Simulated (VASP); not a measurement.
A run of VASP 6.6.1:

Contents of INCAR:

```
ALGO     = Normal         # electronic algorithm
EDIFF    = 1E-5           # SCF threshold, eV
ENCUT    = 520            # plane-wave cutoff, eV
GGA      = PE             # functional
IBRION   = 0              # ionic algorithm
ISIF     = 2              # what is computed and relaxed
ISMEAR   = -1             # smearing method
ISYM     = 0            
LANGEVIN_GAMMA= 10 10        
LASPH    = T              # aspherical terms in the spheres
LCHARG   = F              # write CHGCAR
LREAL    = F              # projectors in reciprocal space
LWAVE    = F              # write WAVECAR
MDALGO   = 3            
NBANDS   = 48             # bands
NELM     = 100            # most SCF steps
NELMIN   = 4            
NSW      = 40             # ionic steps
POTIM    = 0.5            # step
PREC     = Accurate       # precision mode
RANDOM_SEED= 384182 0 0   
SIGMA    = 0.1            # smearing width, eV
TEBEG    = 100.0        
TEEND    = 100.0
```

File KPOINTS:

```
k-points
0
Gamma
  3 3 4
```

POSCAR

```
ZrB2
1.0
    5.3159350000      0.1575960000      0.5324840000
   -0.1178510000      5.2495520000      0.4403810000
   -1.0259490000      0.2636740000      4.1559880000
B Zr
8 4
Direct
    0.6890520000      0.9993450000      0.2660000000
    0.2443090000      0.7634770000      0.0190960000
    0.5742300000      0.4090540000      0.7531910000
    0.5784860000      0.2970770000      0.4012780000
    0.8874550000      0.1953090000      0.4564530000
    0.4210000000      0.1788750000      0.9673960000
    0.5233720000      0.6839510000      0.2611270000
    0.9684500000      0.8763570000      0.5120960000
    0.0044910000      0.1819800000      0.9792110000
    0.3831440000      0.9424860000      0.5727390000
    0.8307430000      0.6924010000      0.9569620000
    0.2014680000      0.4696680000      0.4391450000
```

Potentials or basis: VASP PAW PBE potentials, release 64 (B, Zr_sv).

The run is started by

```sh
$ cat potpaw_PBE.64/B/POTCAR potpaw_PBE.64/Zr_sv/POTCAR > POTCAR
$ mpirun -np 1 vasp_std > vasp.out
```

Hardware: 1 thread of Intel(R) Xeon(R) 6975P-C (Granite Rapids), on a shared host.

Question: How long does it take, and how much memory?

Answer: Run time: 12 min on 1 thread of Intel(R) Xeon(R) 6975P-C (Granite Rapids), on a shared host, peak memory 0.37 GiB. Counts: scf iterations 170, k points 19, ion steps 40.
